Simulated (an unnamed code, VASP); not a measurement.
# Tc: VASP beside the unnamed code

```xyz
4
Lattice="2.7210 0.0000 0.0000 -1.3605 2.3564 0.0000 0.0000 0.0000 8.7108" Properties=species:S:1:pos:R:3 pbc="T T T"
Tc    1.3605    0.7855    6.5331
Tc    0.0000    0.0000    4.3554
Tc    0.0000    1.5710    2.1777
Tc    0.0000    0.0000    0.0000
```

Change from the starting cell: volume scaled by 0.98.

Alike in both runs: task single point; functional PBEsol; k mesh 11 × 11 × 3; occupations fermi-dirac, width 0.05 eV; no spin polarisation.

```csv
,VASP,unnamed code
version,VASP 6.6.1,unnamed code
potentials or method,"VASP PAW PBE potentials, release 64 (Tc_pv), cutoff 520 eV","all-electron LAPW, scalar-relativistic"
```

```csv
,VASP,unnamed code,unnamed code less VASP
gap on the k mesh at the Fermi level (eV),none,none,-
pressure (GPa),0.5,1.2,+0.70
"traceless stress, the component that is largest in VASP (GPa)",1.25,1.28,+0.029
```

VASP's potentials were made for PBE, not for PBEsol. A gap of «none» marks a metal or a gap that the smearing closes. The unnamed code ran all-electron here, and VASP with PAW potentials.

Run times:

- unnamed code: 41 s of wall time on 2 threads of an Arm Neoverse N1, started by `dft run input.yaml --threads 2 --pin off --max-ram 8192MiB --backend cpu --events-out ev --progress --plain --runs-dir out`.

Each time is that of a single run on a host shared with other jobs, which can slow it. A run may also have computed things that aren't shown. The unnamed code was a development build.
